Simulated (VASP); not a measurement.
# Sc5S (Amm2) in VASP: single point with PBE

Aim: the single point of Sc5S with PBE.

All numbers are computed with VASP 6.6.1; they aren't measurements. Logs are shortened: lines on timing, memory, paths and dates and some standing lists are left out, and cuts for length are marked.

## Step 1: The cell of the first run

Symmetry: Amm2, No. 38, orthorhombic system. Conventional cell: a = 5.026 Å, b = 8.529 Å, c = 6.347 Å, α = 90.00°, β = 90.00°, γ = 90.00°. Within 3.9 Å of Sc (site symmetry m) lie 2 S at 2.67 to 2.72 Å and 11 Sc at 3.06 to 3.80 Å. Within 3.7 Å of Sc (site symmetry m) lie 10 Sc at 2.74 to 3.61 Å and 2 S at 2.87 Å. Sc (site symmetry mm2) has 14 Sc at 2.90 to 3.80 Å and 2 S at 3.73 Å within 3.9 Å. S (site symmetry mm2) has 8 Sc at 2.67 to 2.87 Å within 3.5 Å.

The cell was generated, and may not be a known phase.

## Step 2: Single point, PBE

INCAR

```
PREC = Accurate
ENCUT = 500
EDIFF = 1E-6
ISMEAR = 0
SIGMA = 0.2
LREAL = False
LASPH = True
NELM = 120
ALGO = Normal
ISIF = 2
LWAVE = False
LCHARG = False
GGA = PE
NBANDS = 40
GGA_COMPAT = False
```

KPOINTS

```
regular mesh
0
Gamma
  3 4 4
```

POSCAR

```
Sc5S
1.0
    5.0263272969      0.0000000000      0.0000000000
    0.0000000000      4.2644970759      3.1734746753
    0.0000000000     -4.2644970759      3.1734746753
Sc S
5 1
Direct
    0.5000000000      0.5555847946      0.9888936998
    0.5000000000      0.9888936998      0.5555847946
    0.0000000000      0.6685914556      0.3471474415
    0.0000000000      0.3471474415      0.6685914556
    0.0000000000      0.0336355592      0.0336355592
    0.5000000000      0.4677581593      0.4677581593
```

Potentials or basis: VASP PAW PBE potentials, release 64 (Sc_sv, S).

On the command line:

```
$ cat potpaw_PBE.64/Sc_sv/POTCAR potpaw_PBE.64/S/POTCAR > POTCAR
$ mpirun -np 1 vasp_std > vasp.out
```

OUTCAR:

```text
PREC = Accurate
   ENCUT = 500
   EDIFF = 1E-6
   ISMEAR = 0
   LREAL = False
   LASPH = True
   NELM = 120
   ISIF = 2
   GGA = PE

 ion  position               nearest neighbor table
   1  0.500  0.556  0.989-   6 2.67   6 2.72   4 3.06   4 3.06   3 3.11   3 3.11   2 3.22   2 3.22

   2  0.500  0.989  0.556-   6 2.67   6 2.72   3 3.06   3 3.06   4 3.11   4 3.11   1 3.22   1 3.22

   3  0.000  0.669  0.347-   4 2.74   6 2.87   6 2.87   5 2.90   2 3.06   2 3.06   1 3.11   1 3.11
                             5 3.31
   4  0.000  0.347  0.669-   3 2.74   6 2.87   6 2.87   5 2.90   1 3.06   1 3.06   2 3.11   2 3.11
                             5 3.31
   5  0.000  0.034  0.034-   3 2.90   4 2.90   3 3.31   4 3.31
   6  0.500  0.468  0.468-   2 2.67   1 2.67   1 2.72   2 2.72   3 2.87   4 2.87   3 2.87   4 2.87

  LATTYP: Found a base centered orthorhombic cell.
 ALAT       =     6.3469493506
 B/A-ratio  =     1.3437942672
 C/A-ratio  =     0.7919280617

  Lattice vectors:

 A1 = (   0.0000000000,   4.2644970759,   3.1734746753)
 A2 = (   0.0000000000,  -4.2644970759,   3.1734746753)
 A3 = (   5.0263272969,   0.0000000000,   0.0000000000)

Analysis of symmetry for initial positions (statically):
=====================================================================
 Subroutine PRICEL returns:
 Original cell was already a primitive cell.

 Routine SETGRP: Setting up the symmetry group for a
 base centered orthorhombic supercell.

 Subroutine GETGRP returns: Found  4 space group operations
 (whereof  4 operations were pure point group operations)
 out of a pool of  8 trial point group operations.

The static configuration has the point symmetry C_2v.

Analysis of symmetry for dynamics (positions and initial velocities):
=====================================================================
 Subroutine PRICEL returns:
 Original cell was already a primitive cell.

 Routine SETGRP: Setting up the symmetry group for a
 base centered orthorhombic supercell.

 Subroutine GETGRP returns: Found  4 space group operations
 (whereof  4 operations were pure point group operations)
 out of a pool of  8 trial point group operations.

The dynamic configuration has the point symmetry C_2v.

 Subroutine INISYM returns: Found  4 space group operations
 (whereof  4 operations are pure point group operations),
 and found     1 'primitive' translations

----------------------------------------------------------------------------------------

                                     Primitive cell

  volume of cell :     136.0453

  direct lattice vectors                    reciprocal lattice vectors
     5.026327297  0.000000000  0.000000000     0.198952424  0.000000000  0.000000000
     0.000000000  4.264497076  3.173474675     0.000000000  0.117247120  0.157556008
     0.000000000 -4.264497076  3.173474675     0.000000000 -0.117247120  0.157556008

  length of vectors
     5.026327297  5.315719784  5.315719784     0.198952424  0.196394457  0.196394457

  position of ions in fractional coordinates (direct lattice)
     0.500000000  0.555584795  0.988893700
     0.500000000  0.988893700  0.555584795
     0.000000000  0.668591456  0.347147441
     0.000000000  0.347147441  0.668591456
     0.000000000  0.033635559  0.033635559
     0.500000000  0.467758159  0.467758159

  ion indices of the primitive-cell ions
   primitive index   ion index
                 1           1
                 2           2
                 3           3
                 4           4
                 5           5
                 6           6

----------------------------------------------------------------------------------------

 KPOINTS: regular mesh

Automatic generation of k-mesh.
 Grid dimensions read from file:
 generate k-points for:    3    4    4

 Generating k-lattice:

  Cartesian coordinates                     Fractional coordinates (reciprocal lattice)
     0.066317475  0.000000000  0.000000000     0.333333333  0.000000000  0.000000000
     0.000000000  0.029311780  0.039389002     0.000000000  0.250000000  0.000000000
     0.000000000 -0.029311780  0.039389002     0.000000000  0.000000000  0.250000000

  Length of vectors
     0.066317475  0.049098614  0.049098614

  Shift w.r.t. Gamma in fractional coordinates (k-lattice)
     0.000000000  0.000000000  0.000000000

 Subroutine IBZKPT returns following result:
 ===========================================

 Found     14 irreducible k-points:

 Following reciprocal coordinates:
            Coordinates               Weight
  0.000000  0.000000  0.000000      1.000000
  0.333333  0.000000  0.000000      2.000000
  0.000000  0.250000  0.000000      4.000000
  0.333333  0.250000  0.000000      8.000000
  0.000000  0.500000  0.000000      2.000000
  0.333333  0.500000  0.000000      4.000000
  0.000000  0.250000  0.250000      2.000000
  0.333333  0.250000  0.250000      4.000000
  0.000000  0.500000  0.250000      4.000000
  0.333333  0.500000  0.250000      8.000000
  0.000000 -0.250000  0.250000      2.000000
  0.333333 -0.250000  0.250000      4.000000
  0.000000  0.500000  0.500000      1.000000
  0.333333  0.500000  0.500000      2.000000
   k-points           NKPTS =     14   k-points in BZ     NKDIM =     14   number of bands    NBANDS=     40
   number of dos      NEDOS =    301   number of ions     NIONS =      6
   total plane-waves  NPLWV =  64000
   dimension x,y,z NGX =    40 NGY =   40 NGZ =   40
   dimension x,y,z NGXF=    80 NGYF=   80 NGZF=   80
   ions per type =               5   1
   NGX,Y,Z   is equivalent  to a cutoff of  13.23, 12.51, 12.51 a.u.
   NGXF,Y,Z  is equivalent  to a cutoff of  26.46, 25.02, 25.02 a.u.
 SYSTEM =  unknown system
   PREC   = accura    normal or accurate (medium, high low for compatibility)
   ISTART =      0    job   : 0-new  1-cont  2-samecut
   ICHARG =      2    charge: 1-file 2-atom 10-const
   ISPIN  =      1    spin polarized calculation?
   LNONCOLLINEAR =      F non collinear calculations
   LSORBIT =      F    spin-orbit coupling
   LASPH  =      T    aspherical Exc in radial PAW
   ENCUT  =  500.0 eV  36.75 Ry    6.06 a.u.   9.16  9.69  9.69*2*pi/ulx,y,z
   NELM   =    120;   NELMIN=  2; NELMDL= -5     # of ELM steps
   EDIFF  = 0.1E-05   stopping-criterion for ELM
   LREAL  =      F    real-space projection
   EDIFFG = 0.1E-04   stopping-criterion for IOM
   NSW    =      0    number of steps for IOM
   IBRION =     -1    ionic relax: 0-MD 1-quasi-New 2-CG
   NFREE  =      0    steps in history (QN), initial steepest desc. (CG)
   ISIF   =      2    stress and relaxation
   ISYM   =      2    0-nonsym 1-usesym 2-fastsym
   POTIM  = 0.5000    time-step for ionic-motion
   TEBEG  =    0.0;   TEEND  =   0.0 temperature during run
   PSTRESS=    0.0 pullay stress
   NELECT =      61.0000    total number of electrons
   NUPDOWN=      -1.0000    fix difference up-down
   EMIN   =  10.00;   EMAX   =-10.00  energy-range for DOS
   EFERMI =   0.00;   METHOD = LEGACY
   ISMEAR =     0;   SIGMA  =   0.20  broadening in eV -4-tet -1-fermi 0-gaus
   EFERMI_NEDOS =   21; number of points for ismear=-14 and -15
   IALGO  =     38    algorithm
   IMIX   =      4    mixing-type and parameters
     AMIX     =   0.40;   BMIX     =  1.00
     AMIX_MAG =   1.60;   BMIX_MAG =  1.00
  volume/ion in A,a.u.               =      22.67       153.01
  Fermi-wavevector in a.u.,A,eV,Ry     =   1.253017  2.367858 21.361843  1.570051
  Thomas-Fermi vector in A             =   2.386890
   LORBIT       =      0    0 simple, 1 ext, 2 COOP (PROOUT), +10 PAW based schemes
   GGA     = PE    functional components
   LHFCALC =     F    Hartree Fock is set to
   AEXX    =    0.0000 exact exchange contribution
   IVDW    =     0    specifies the selected vdW correction
   LEPSILON=     F    determine dielectric tensor
   LRPA    =     F    only Hartree local field effects (RPA)
 non-spin polarized calculation
 Gauss-broadening in eV      SIGMA  =   0.20
  energy-cutoff  :      500.00
  volume of cell :      136.05
 maximum number of plane-waves:      3471
 NGX is ok and might be reduce to    40

 number of electron      61.0000005 magnetization

 Free energy of the ion-electron system (eV)
  ---------------------------------------------------
  ext. energy  EPLUGINS =         0.00000000
  ---------------------------------------------------
  free energy    TOTEN  =       -37.16796748 eV

  energy without entropy =      -37.00347050  energy(sigma->0) =      -37.08571899

 E-fermi :   4.4651     XC(G=0): -10.0141

 val. band max:        4.4632105720   @ k =   0.3333   0.2500   0.2500
 cond. band min:       4.4965792148   @ k =   0.0000   0.5000   0.5000
 fundamental gap:      0.0333686429
 Fermi energy:         4.4651397377

 k-point     1 :       0.0000    0.0000    0.0000
  band No.  band energies     occupation
      1     -45.2395      2.00000
      2     -45.0810      2.00000
      3     -45.0488      2.00000
      4     -44.8571      2.00000
      5     -44.7849      2.00000
      6     -23.9286      2.00000
[... 32 lines left out ...]
     39       6.5063      0.00000
     40       6.6368      0.00000

 k-point     2 :       0.3333    0.0000    0.0000
  band No.  band energies     occupation
      1     -45.2390      2.00000
      2     -45.0764      2.00000
      3     -45.0488      2.00000
      4     -44.8624      2.00000
      5     -44.7849      2.00000
      6     -23.9159      2.00000
[... 32 lines left out ...]
     39       6.3359      0.00000
     40       6.5090      0.00000

 k-point     3 :       0.0000    0.2500    0.0000
  band No.  band energies     occupation
      1     -45.2385      2.00000
      2     -45.0764      2.00000
      3     -45.0535      2.00000
      4     -44.8584      2.00000
      5     -44.7845      2.00000
      6     -23.9944      2.00000
[... 423 lines left out ...]
  band No.  band energies     occupation
      1     -45.2366      2.00000
      2     -45.0780      2.00000
      3     -45.0509      2.00000
      4     -44.8589      2.00000
      5     -44.7870      2.00000
      6     -23.8977      2.00000
[... 32 lines left out ...]
     39       6.2809      0.00000
     40       6.7263      0.00000

 k-point    14 :       0.3333    0.5000    0.5000
  band No.  band energies     occupation
      1     -45.2365      2.00000
      2     -45.0739      2.00000
      3     -45.0509      2.00000
      4     -44.8589      2.00000
      5     -44.7913      2.00000
      6     -23.9477      2.00000
[... 32 lines left out ...]
     39       6.2426      0.00000
     40       6.3123      0.00000

------------------------ aborting loop because EDIFF is reached ----------------------------------------

  FORCE on cell =-STRESS in cart. coord.  units (eV):
  Direction    XX          YY          ZZ          XY          YZ          ZX
  --------------------------------------------------------------------------------------
  -------------------------------------------------------------------------------------
  Total        0.1877362      0.0235277      0.1581487      0.0000000      0.0000000      0.0000000
  in kB        2.2109304      0.2770806      1.8624844      0.0000000      0.0000000      0.0000000
  external PRESSURE =       1.4501651 kB  Pullay stress =       0.0000000 kB

 VOLUME and BASIS-vectors are now :
 -----------------------------------------------------------------------------
  energy-cutoff  :      500.00
  volume of cell :      136.05
      direct lattice vectors                 reciprocal lattice vectors
     5.026327297  0.000000000  0.000000000     0.198952424  0.000000000  0.000000000
     0.000000000  4.264497076  3.173474675     0.000000000  0.117247120  0.157556008
     0.000000000 -4.264497076  3.173474675     0.000000000 -0.117247120  0.157556008

 POSITION                                       TOTAL-FORCE (eV/Angst)
 -----------------------------------------------------------------------------------
      2.51316     -1.84784      4.90136         0.000000      0.013582      0.000483
      2.51316      1.84784      4.90136         0.000000     -0.013582      0.000483
      0.00000      1.37080      3.22342         0.000000      0.010812      0.003000
      0.00000     -1.37080      3.22342         0.000000     -0.010812      0.003000
      0.00000      0.00000      0.21348         0.000000      0.000000      0.019279
      2.51316      0.00000      2.96884         0.000000      0.000000     -0.026243
 -----------------------------------------------------------------------------------
    total drift:                               -0.000000      0.000000      0.000840

  FREE ENERGIE OF THE ION-ELECTRON SYSTEM (eV)
  ---------------------------------------------------
  free  energy   TOTEN  =       -37.1679674808 eV

  energy  without entropy=      -37.0034704962  energy(sigma->0) =      -37.08571899
```

Run time: 1.9 min. Hardware: 1 thread of Intel Xeon (Emerald Rapids), shared host; peak memory 0.26 GiB.

What came out:

```yaml
Free_energy: -37.1680 eV
Pressure: 0.1 GPa
Largest_force: 0.026 eV/Å
Band_gap_on_the_k_mesh: zero (an odd number of electrons rules out a gap without spin polarisation)
```

Forces on the atoms (eV/Å):
```
Sc   0.000  0.014  0.000
Sc   0.000 -0.014  0.000
Sc   0.000  0.011  0.003
Sc   0.000 -0.011  0.003
Sc   0.000  0.000  0.019
S    0.000  0.000 -0.026
```

Stress tensor (GPa, compression positive):
```
0.22 0.00 0.00
0.00 0.03 0.00
0.00 0.00 0.19
```

Caveat: the k points lie up to 0.42 Å⁻¹ apart, too coarse for converged energies and pressures of a metal.

The gap in the log of VASP goes by the Fermi energy; the results here count the filled bands.